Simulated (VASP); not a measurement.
Here is a VASP 6.6.1 calculation.

File INCAR:

```
ALGO = Normal
EDIFF = 1E-7
ENCUT = 520
GGA = CA
ISIF = 2
ISMEAR = -1
ISPIN = 2
LASPH = T
LCHARG = T
LELF = T
LMAXMIX = 4
LORBIT = 11
LREAL = F
LVHAR = T
LWAVE = F
MAGMOM = 0 0 0.5 0.5
NBANDS = 34
NELM = 150
NUPDOWN = 1.0
PREC = Accurate
SIGMA = 0.08
```

The input KPOINTS:

```
k-points
0
Gamma
  8 8 6
```

File POSCAR:

```
ZrNi
1.0
    1.6340000000     -4.9685000000      0.0000000000
    1.6340000000      4.9685000000      0.0000000000
    0.0000000000      0.0000000000      4.1010000000
Zr Ni
2 2
Direct
    0.6391000000      0.3609000000      0.2500000000
    0.3609000000      0.6391000000      0.7500000000
    0.9183000000      0.0817000000      0.2500000000
    0.0817000000      0.9183000000      0.7500000000
```

Potentials or basis: VASP PAW LDA potentials, release 64 (Zr_sv, Ni).

Launch:

```bash
$ cat potpaw_LDA.64/Zr_sv/POTCAR potpaw_LDA.64/Ni/POTCAR > POTCAR
$ mpirun -np 1 vasp_std > vasp.out
```

Q: What does it give for the largest force?

A: 0.147 eV/Å.

Q: Predict the pressure.

A: -8.2 GPa.

Forces in eV/Å, atoms in the order of the input:
```
Zr   0.000  0.063  0.000
Zr   0.000 -0.063  0.000
Ni   0.000 -0.147  0.000
Ni   0.000  0.147  0.000
```

Caveat: the cell stands under tension; the total moment is fixed, so each spin has its own Fermi level and the state may be an excited one.

The LDA single point behind this (4 atoms in its input) took 6.4 min (wall time) on one MPI rank of Intel Xeon 8481C. The host was shared with other jobs, which can slow a run.
